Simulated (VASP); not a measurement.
Runs of VASP 6.6.1 on Si. The structure is that of space group Fd-3m (No. 227), or close to it. The cells are those of the table. 

```csv
task,cell,gap on the mesh (eV),pressure (GPa)
single point,"a = 3.820 Å, angles 60.0°, 2 atoms",0.44,0.0
relaxation of cell and atoms,"relaxed from a = 3.838 Å, angles 60.0°, 2 atoms",0.44,0.0
single point,"a = 3.742 Å, angles 60.0°, 2 atoms",(b),6.9
single point,"a = 3.702 Å, angles 60.0°, 2 atoms",0.26,11.2
single point,"a = 3.895 Å, angles 60.0°, 2 atoms",0.54,(a)
```

Alike in all rows: level LDA; potentials or basis VASP PAW LDA potentials, release 64 (Si); no spin polarisation; k mesh 12 × 12 × 12; cutoff (eV) 500; smearing gaussian 0.02 eV.

Task: Fill in the values left out.

Result: (a) -4.9; (b) 0.33.

Caveats: the cell stands under pressure (at least some runs); the cell stands under tension (at least some runs).

A k mesh can miss the band edges.

Wall-clock times with 2 atoms in the input: LDA single point (4 runs), 15 to 25 s each on one MPI rank of Intel Xeon 8481C; LDA cell relaxation, 26 s on one MPI rank of Intel Xeon (Emerald Rapids). Each time covers all that its run computed. The hosts were shared with other jobs, which can slow a run.
